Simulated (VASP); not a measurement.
The system is Ga2SbAs.

```
CELL_PARAMETERS angstrom
-5.88585 5.88585 0.00000
-5.88585 0.00000 5.88585
0.00000 5.88585 5.88585
ATOMIC_POSITIONS crystal
Ga 0.00000 0.00000 0.00000
Ga 0.50000 0.00000 0.00000
Ga 0.00000 0.50000 0.00000
Ga 0.00000 0.00000 0.50000
Ga 0.50000 0.50000 0.00000
Ga 0.50000 0.00000 0.50000
Ga 0.00000 0.50000 0.50000
Ga 0.50000 0.50000 0.50000
Sb 0.87500 0.87500 0.37500
Sb 0.37500 0.87500 0.37500
Sb 0.87500 0.37500 0.37500
Sb 0.37500 0.87500 0.87500
As 0.87500 0.87500 0.87500
As 0.37500 0.37500 0.37500
As 0.87500 0.37500 0.87500
As 0.37500 0.37500 0.87500
```

| Item | Value |
| --- | --- |
| Program | VASP 6.6.1 |
| Task | relaxation of cell and atoms |
| Functional | PBEsol |
| Potentials or basis | VASP PAW PBE potentials, release 64 (Ga_d, Sb, As) |
| Cutoff | 600 eV |
| k mesh | 6 × 6 × 6 |
| Occupations | gaussian, width 0.03 eV |
| Spin | no spin polarisation |

At the start: pressure 0.8 GPa; volume 25.49 Å³/atom.

Task: How do energy, volume and symmetry change on relaxing?

Result: Over 13 steps the energy falls by 29.3 meV/atom and the volume is 25.61 Å³/atom (+0.5 %); space group Ima2 (No. 46, to 0.1 Å) before and after.

The path:
```tsv
step	energy change (eV)	largest force (eV/Å)	pressure (GPa)	volume (Å³)
1	0.0000	1.2395	0.79	407.81
2	-0.3695	0.5141	-0.61	415.31
3	-0.4181	0.2259	-1.20	419.19
4	-0.4641	0.0888	0.33	407.62
5	-0.4664	0.0955	0.08	409.62
6	-0.4664	0.0962	-0.02	409.84
7	-0.4685	0.0368	0.00	409.85
8	-0.4690	0.0265	-0.01	409.86
9	-0.4692	0.0109	0.02	409.76
10	-0.4692	0.0110	0.00	409.76
11	-0.4692	0.0118	0.00	409.78
12	-0.4692	0.0124	0.00	409.78
13	-0.4693	0.0075	0.02	409.74
```

Final structure:
```xyz
16
Lattice="-5.8936 5.8936 0.0000 -5.8955 -0.0019 5.8943 0.0019 5.8955 5.8943" Properties=species:S:1:pos:R:3 pbc="T T T"
Ga   -5.8983   11.6805    5.8939
Ga   -3.0535    8.8357    5.8939
Ga   -2.9920    5.8484    8.7859
Ga  -11.7324    8.8952    8.9020
Ga   -5.8484    2.9920    2.8917
Ga   -3.0016    5.8388    3.0077
Ga   -2.9402    3.0555    5.8939
Ga   -5.7849    5.9002    5.8939
Sb  -10.3148    7.3660    7.3642
Sb   -7.3680    4.4192    7.3642
Sb   -7.3675    7.3664    4.4211
Sb   -7.3664    7.3675   10.3154
As  -10.3131   10.3145   10.3171
As   -4.4209    4.4195    4.4228
As   -7.3660   10.3148    7.3647
As   -4.4192    7.3680    7.3647
```

Caveat: the PAW data sets were made with another functional, which shifts forces and pressure a little.

The PBEsol cell relaxation behind this (16 atoms in its input) took 1.8 h (wall time) on one NVIDIA H100 GPU, with one MPI rank of AMD EPYC 7R13 (Zen 3). The command was `mpirun -np 1 vasp_std > vasp.out`. The host and GPU were shared with other jobs.
